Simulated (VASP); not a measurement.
AlHF2: relaxation of cell and atoms with PBE

The system is AlHF2.

```
Al H F
1.0
     3.00379    0.00000    0.00000
    -1.50190    2.60136    0.00000
     0.00000    0.00000    5.34912
Al H F
1 1 2
Direct
  0.00000 0.00000 0.00000
  0.00000 0.00000 0.50000
  0.33333 0.66667 0.24830
  0.66667 0.33333 0.75170
```

The cell was generated, and may not be a known phase.

* Program: VASP 6.6.1
* Task: relaxation of cell and atoms
* Functional: PBE
* Potentials or basis: VASP PAW PBE potentials, release 64 (Al, H, F)
* Cutoff: 600 eV
* k mesh: 6 × 6 × 4
* Occupations: gaussian, width 0.1 eV
* Spin: collinear spin
* Starting moments: [0.0, 0.0, 1.0, 1.0] μB
* Dipole correction: no
* Further INCAR settings: ALGO = Normal; EDIFF = 1e-07; IBRION = 2; EDIFFG = -0.04; NSW = 90; ISIF = 3

| Quantity | Value |
| --- | --- |
| Relaxed volume | 8.88 Å³/atom |
| Relaxed cell | a = 3.496 Å, b = 3.496 Å, c = 3.354 Å, α = 90.00°, β = 90.00°, γ = 120.00° |
| Space group after relaxing (to 0.1 Å) | P-3m1 (No. 164) |
| Energy gained by relaxing | 1040.8 meV/atom |
| Ionic steps | 27 |
| Pressure after relaxing | 0.0 GPa |
| Largest force after relaxing | 0.036 eV/Å |
| Band gap on the k mesh | 3.64 eV (least direct gap 3.73 eV) |
| Net moment | 0.00 μB per cell |
| Valence electrons inside the program's atomic spheres | Al 0.57; H 0.64; F 6.14 |

Forces on the atoms (eV/Å):
```
Al   0.000  0.000  0.000
H    0.000  0.000  0.000
F    0.000  0.000 -0.036
F    0.000  0.000  0.036
```

Stress tensor (GPa, compression positive):
```
-0.12  0.00  0.00
 0.00 -0.12  0.00
 0.00  0.00  0.15
```

Step by step:
```
step  energy change (eV)  largest force (eV/Å)  pressure (GPa)  volume (Å³)
   1              0.0000                1.5477            1.14        41.80
   2             -0.2654                1.4757            2.03        42.24
   3             -1.4856                2.1668           -4.90        43.44
   4             -2.8341                0.8658           -3.51        45.28
   5             -3.0821                0.8958           -4.84        44.88
   6             -3.6467                0.4500           -9.95        42.72
   7             -3.6787                0.3333          -10.84        42.09
   8             -3.6692                0.3912          -10.41        42.41
   9             -3.8268                0.4955           -2.76        38.90
  10             -3.8377                0.5266            0.01        37.91
  11             -3.8378                0.5295            0.28        37.82
  12             -3.8624                0.5461           -0.29        37.73
  13             -3.9210                0.5238           -1.98        37.47
  14             -3.9266                0.2156           -4.99        36.92
  15             -3.9446                0.4043           -3.60        37.19
  16             -3.9543                0.3948           -3.49        37.09
  17             -3.9815                0.3566           -3.17        36.81
  18             -4.0264                0.2356           -2.56        36.25
  19             -4.0561                0.1772           -1.29        35.14
  20             -4.0581                0.0583           -1.62        35.40
  21             -4.0926                0.0376           -0.77        35.25
  22             -4.1492                0.0331            2.09        34.79
  23             -4.1530                0.0607            3.18        34.62
  24             -4.1599                0.0125            1.67        35.02
  25             -4.1629                0.0481           -0.17        35.52
  26             -4.1629                0.0451           -0.08        35.50
  27             -4.1630                0.0364           -0.03        35.51
```

Final structure:
```
CELL_PARAMETERS angstrom
3.49603 0.00000 0.00000
-1.74801 3.02765 0.00000
0.00000 0.00000 3.35436
ATOMIC_POSITIONS crystal
Al 0.00000 0.00000 0.00000
H 0.00000 0.00000 0.50000
F 0.33333 0.66667 0.15152
F 0.66667 0.33333 0.84848
```

Levels at points of the mesh, in eV from the valence-band top:
Spin up:
```
           k point  band 7  band 8  band 9  band 10  band 11  band 12
(0.00, 0.00, 0.00)   -3.13   -2.80   -2.62     8.73     9.99    10.60
(0.50, 0.00, 0.00)   -2.35   -2.25   -0.31     7.66     9.79    10.61
(0.00, 0.00, 0.50)   -3.12   -3.12   -0.09     3.64    11.55    11.55
(0.50, 0.00, 0.50)   -2.62   -2.19   -0.67     5.90    10.33    11.10
```
Spin down:
| k point | band 5 | band 6 | band 7 | band 8 | band 9 | band 10 | band 11 | band 12 | band 13 | band 14 |
| --- | --- | --- | --- | --- | --- | --- | --- | --- | --- | --- |
| (0.00, 0.00, 0.00) | -3.95 | -3.13 | -3.13 | -2.80 | -2.62 | 8.73 | 9.99 | 10.60 | 10.60 | 14.39 |
| (0.50, 0.00, 0.00) | -4.10 | -2.92 | -2.35 | -2.25 | -0.31 | 7.66 | 9.79 | 10.61 | 12.04 | 12.72 |
| (0.00, 0.00, 0.50) | -4.67 | -3.24 | -3.12 | -3.12 | -0.09 | 3.64 | 11.55 | 11.55 | 12.85 | 12.85 |
| (0.50, 0.00, 0.50) | -5.38 | -3.00 | -2.62 | -2.19 | -0.67 | 5.90 | 10.33 | 11.10 | 12.50 | 13.75 |

Wall time 10 min on 1 thread of Intel Xeon 8259CL, on a shared host, peak memory 0.21 GiB.

Caveat: the volume moved by over 15 % at a fixed basis, so the end points are rough. A k mesh can miss the band edges.
